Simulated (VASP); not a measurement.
# Rh in VASP: single point with r2SCAN

Aim: the single point of Rh with r2SCAN.

All numbers are computed with VASP 6.6.1; they aren't measurements. Logs are shortened: lines on timing, memory, paths and dates and some standing lists are left out, and cuts for length are marked.

## Step 1: The cell of the first run

The cell holds a single atom in a box, 1 atom: a = 14.000 Å, b = 14.400 Å, c = 14.800 Å, α = 90.00°, β = 90.00°, γ = 90.00°.

## Step 2: Single point, r2SCAN, collinear spin, ferromagnetic start

Input file POSCAR:

```
Rh
1.0
   14.0000000000      0.0000000000      0.0000000000
    0.0000000000     14.4000000000      0.0000000000
    0.0000000000      0.0000000000     14.8000000000
Rh
1
Direct
    0.5000000000      0.5000000000      0.5000000000
```

Input file INCAR.step1:

```
PREC     = Accurate       # precision mode
ENCUT    = 440            # plane-wave cutoff, eV
ISMEAR   = -1             # smearing method
SIGMA    = 0.01           # smearing width, eV
LREAL    = False          # projectors in reciprocal space
LASPH    = True           # aspherical terms in the spheres
NELM     = 200            # most SCF steps
ISPIN    = 2              # spin polarisation
MAGMOM   = 5              # initial moments
LMAXMIX  = 4              # l up to which the mixer works
NBANDS   = 18             # bands
ISYM     = 0            
GGA      = PE             # functional
ALGO     = Normal         # electronic algorithm
EDIFF    = 1E-5           # SCF threshold, eV
LWAVE    = True           # write WAVECAR
LCHARG   = False          # write CHGCAR
GGA_COMPAT= False
```

Input file INCAR.step2:

```
PREC     = Accurate       # precision mode
ENCUT    = 440            # plane-wave cutoff, eV
EDIFF    = 1E-6           # SCF threshold, eV
ISMEAR   = -1             # smearing method
SIGMA    = 0.01           # smearing width, eV
LREAL    = False          # projectors in reciprocal space
LASPH    = True           # aspherical terms in the spheres
NELM     = 200            # most SCF steps
ALGO     = Normal         # electronic algorithm
ISIF     = 2              # what is computed and relaxed
LWAVE    = False          # write WAVECAR
LCHARG   = False          # write CHGCAR
ISPIN    = 2              # spin polarisation
MAGMOM   = 5              # initial moments
LORBIT   = 11             # projections on sites
LMAXMIX  = 4              # l up to which the mixer works
METAGGA  = R2SCAN         # meta-GGA
LMIXTAU  = True         
NBANDS   = 18             # bands
ISYM     = 0            
ISTART   = 1            
GGA_COMPAT= False
```

Input file KPOINTS:

```
Automatic mesh
0
Gamma
  1 1 1
```

Potentials or basis: VASP PAW PBE potentials, release 64 (Rh_pv).

On the command line:

```sh
cat potpaw_PBE.64/Rh_pv/POTCAR > POTCAR
cp INCAR.step1 INCAR
mpirun -np 1 vasp_gam > vasp.out
cp INCAR.step2 INCAR
mpirun -np 1 vasp_gam > vasp.out
```

OUTCAR:

```text
PREC = Accurate
   ENCUT = 440
   EDIFF = 1E-6
   ISMEAR = -1
   LREAL = False
   LASPH = True
   NELM = 200
   ISIF = 2
   ISPIN = 2
   LORBIT = 11
   METAGGA = R2SCAN
   ISYM = 0
   ISTART = 1

 ion  position               nearest neighbor table
   1  0.500  0.500  0.500-

IMPORTANT INFORMATION: All symmetrisations will be switched off!
NOSYMM: (Re-)initialisation of all symmetry stuff for point group C_1.

----------------------------------------------------------------------------------------

                                     Primitive cell

  volume of cell :    2983.6800

  direct lattice vectors                    reciprocal lattice vectors
    14.000000000  0.000000000  0.000000000     0.071428571  0.000000000  0.000000000
     0.000000000 14.400000000  0.000000000     0.000000000  0.069444444  0.000000000
     0.000000000  0.000000000 14.800000000     0.000000000  0.000000000  0.067567568

  length of vectors
    14.000000000 14.400000000 14.800000000     0.071428571  0.069444444  0.067567568

  position of ions in fractional coordinates (direct lattice)
     0.500000000  0.500000000  0.500000000

  ion indices of the primitive-cell ions
   primitive index   ion index
                 1           1

----------------------------------------------------------------------------------------

 KPOINTS: Automatic mesh

Automatic generation of k-mesh.
 Grid dimensions read from file:
 generate k-points for:    1    1    1

 Generating k-lattice:

  Cartesian coordinates                     Fractional coordinates (reciprocal lattice)
     0.071428571  0.000000000  0.000000000     1.000000000  0.000000000  0.000000000
     0.000000000  0.069444444  0.000000000     0.000000000  1.000000000  0.000000000
     0.000000000  0.000000000  0.067567568     0.000000000  0.000000000  1.000000000

  Length of vectors
     0.071428571  0.069444444  0.067567568

  Shift w.r.t. Gamma in fractional coordinates (k-lattice)
     0.000000000  0.000000000  0.000000000

 Subroutine IBZKPT returns following result:
 ===========================================

 Found      1 irreducible k-points:

 Following reciprocal coordinates:
            Coordinates               Weight
  0.000000  0.000000  0.000000      1.000000
   k-points           NKPTS =      1   k-points in BZ     NKDIM =      1   number of bands    NBANDS=     18
   number of dos      NEDOS =    301   number of ions     NIONS =      1
   total plane-waves  NPLWV = ******
   dimension x,y,z NGX =    96 NGY =  100 NGZ =  108
   dimension x,y,z NGXF=   192 NGYF=  200 NGZF=  216
   ions per type =               1
   NGX,Y,Z   is equivalent  to a cutoff of  11.40, 11.54, 12.13 a.u.
   NGXF,Y,Z  is equivalent  to a cutoff of  22.80, 23.09, 24.26 a.u.
 SYSTEM =  unknown system
   PREC   = accura    normal or accurate (medium, high low for compatibility)
   ISTART =      1    job   : 0-new  1-cont  2-samecut
   ICHARG =      0    charge: 1-file 2-atom 10-const
   ISPIN  =      2    spin polarized calculation?
   LNONCOLLINEAR =      F non collinear calculations
   LSORBIT =      F    spin-orbit coupling
   LASPH  =      T    aspherical Exc in radial PAW
   ENCUT  =  440.0 eV  32.34 Ry    5.69 a.u.  23.94 24.63 25.31*2*pi/ulx,y,z
   NELM   =    200;   NELMIN=  2; NELMDL=  0     # of ELM steps
   EDIFF  = 0.1E-05   stopping-criterion for ELM
   LREAL  =      F    real-space projection
   EDIFFG = 0.1E-04   stopping-criterion for IOM
   NSW    =      0    number of steps for IOM
   IBRION =     -1    ionic relax: 0-MD 1-quasi-New 2-CG
   NFREE  =      0    steps in history (QN), initial steepest desc. (CG)
   ISIF   =      2    stress and relaxation
   ISYM   =      0    0-nonsym 1-usesym 2-fastsym
   POTIM  = 0.5000    time-step for ionic-motion
   TEBEG  =    0.0;   TEEND  =   0.0 temperature during run
   PSTRESS=    0.0 pullay stress
   NELECT =      15.0000    total number of electrons
   NUPDOWN=      -1.0000    fix difference up-down
   EMIN   =  10.00;   EMAX   =-10.00  energy-range for DOS
   EFERMI =   0.00;   METHOD = LEGACY
   ISMEAR =    -1;   SIGMA  =   0.01  broadening in eV -4-tet -1-fermi 0-gaus
   EFERMI_NEDOS =   21; number of points for ismear=-14 and -15
   IALGO  =     38    algorithm
   IMIX   =      4    mixing-type and parameters
     AMIX     =   0.40;   BMIX     =  1.00
     AMIX_MAG =   1.60;   BMIX_MAG =  1.00
  volume/ion in A,a.u.               =    2983.68     20134.87
  Fermi-wavevector in a.u.,A,eV,Ry     =   0.280449  0.529973  1.070124  0.078652
  Thomas-Fermi vector in A             =   1.129227
   LORBIT       =     11    0 simple, 1 ext, 2 COOP (PROOUT), +10 PAW based schemes
   METAGGA = R2SCAN    functional components
   LHFCALC =     F    Hartree Fock is set to
   AEXX    =    0.0000 exact exchange contribution
   IVDW    =     0    specifies the selected vdW correction
   LEPSILON=     F    determine dielectric tensor
   LRPA    =     F    only Hartree local field effects (RPA)
 spin polarized calculation
  energy-cutoff  :      440.00
  volume of cell :     2983.68
 maximum number of plane-waves:     31271
 NGX is ok and might be reduce to    96

 number of electron      15.0000010 magnetization       3.0000007

 Free energy of the ion-electron system (eV)
  ---------------------------------------------------
  ext. energy  EPLUGINS =         0.00000000
  ---------------------------------------------------
  free energy    TOTEN  =       -18.69059153 eV

  energy without entropy =      -18.69059153  energy(sigma->0) =      -18.69059153

 E-fermi :  -4.4963     XC(G=0):  -0.2331

 val. band max:       -4.8869228399   @ k =   0.0000   0.0000   0.0000
 cond. band min:      -3.3915570184   @ k =   0.0000   0.0000   0.0000
 fundamental gap:      1.4953658215
 Fermi energy:        -4.4962720808

 spin component 1

 k-point     1 :       0.0000    0.0000    0.0000
  band No.  band energies     occupation
      1     -52.4418      1.00000
      2     -52.4415      1.00000
      3     -52.4412      1.00000
      4      -7.2696      1.00000
      5      -7.2695      1.00000
      6      -6.2639      1.00000
[... 10 lines left out ...]
     17       0.8939      0.00000
     18       0.9648      0.00000
 Fermi energy:        -4.4962720808

 spin component 2

 k-point     1 :       0.0000    0.0000    0.0000
  band No.  band energies     occupation
      1     -50.3465      1.00000
      2     -50.3459      1.00000
      3     -50.3456      1.00000
      4      -5.2881      1.00000
      5      -5.2879      1.00000
      6      -5.2875      1.00000
[... 10 lines left out ...]
     17       1.0091      0.00000
     18       1.0415      0.00000

------------------------ aborting loop because EDIFF is reached ----------------------------------------

  FORCE on cell =-STRESS in cart. coord.  units (eV):
  Direction    XX          YY          ZZ          XY          YZ          ZX
  --------------------------------------------------------------------------------------
  -------------------------------------------------------------------------------------
  Total       -0.0623451     -0.0592465     -0.0679086      0.0002197      0.0009375      0.0003198
  in kB       -0.0334781     -0.0318142     -0.0364656      0.0001180      0.0005034      0.0001717
  external PRESSURE =      -0.0339193 kB  Pullay stress =       0.0000000 kB

 VOLUME and BASIS-vectors are now :
 -----------------------------------------------------------------------------
  energy-cutoff  :      440.00
  volume of cell :     2983.68
      direct lattice vectors                 reciprocal lattice vectors
    14.000000000  0.000000000  0.000000000     0.071428571  0.000000000  0.000000000
     0.000000000 14.400000000  0.000000000     0.000000000  0.069444444  0.000000000
     0.000000000  0.000000000 14.800000000     0.000000000  0.000000000  0.067567568

 POSITION                                       TOTAL-FORCE (eV/Angst)
 -----------------------------------------------------------------------------------
      7.00000      7.20000      7.40000         0.000012     -0.000019     -0.000027
 -----------------------------------------------------------------------------------
    total drift:                                0.000012     -0.000019     -0.000027

  FREE ENERGIE OF THE ION-ELECTRON SYSTEM (eV)
  ---------------------------------------------------
  free  energy   TOTEN  =       -18.6905915329 eV

  energy  without entropy=      -18.6905915329  energy(sigma->0) =      -18.69059153

 total charge

# of ion       s       p       d       tot
------------------------------------------
    1        0.313   5.979   7.128  13.420

 magnetization (x)

# of ion       s       p       d       tot
------------------------------------------
    1        0.313   0.000   1.780   2.094
```

Run time: 18 min. Hardware: 1 thread of Intel Xeon 8481C, shared host; peak memory 2.9 GiB.

Results:

```yaml
Free_energy: -18.6906 eV
Pressure: 0.0 GPa
Band_gap_on_the_k_mesh: 1.50 eV
Net_moment: 3.00 μB per cell
Site_moments: Rh +2.09 μB
Valence_electrons_inside_the_program's_atomic_spheres: Rh 13.42
```

Levels at points of the mesh, in eV from the valence-band top:
Spin up:
```tsv
k point	band 6	band 7	band 8	band 9	band 10	band 11	band 12	band 13
(0.00, 0.00, 0.00)	-1.38	-1.38	-1.38	0.00	4.15	4.15	4.15	4.98
```
Spin down:
| k point | band 2 | band 3 | band 4 | band 5 | band 6 | band 7 | band 8 | band 9 | band 10 | band 11 |
| --- | --- | --- | --- | --- | --- | --- | --- | --- | --- | --- |
| (0.00, 0.00, 0.00) | -45.46 | -45.46 | -0.40 | -0.40 | -0.40 | 1.50 | 1.50 | 1.96 | 4.99 | 5.07 |

Caveat: the PAW data sets were made with another functional, which shifts forces and pressure a little.
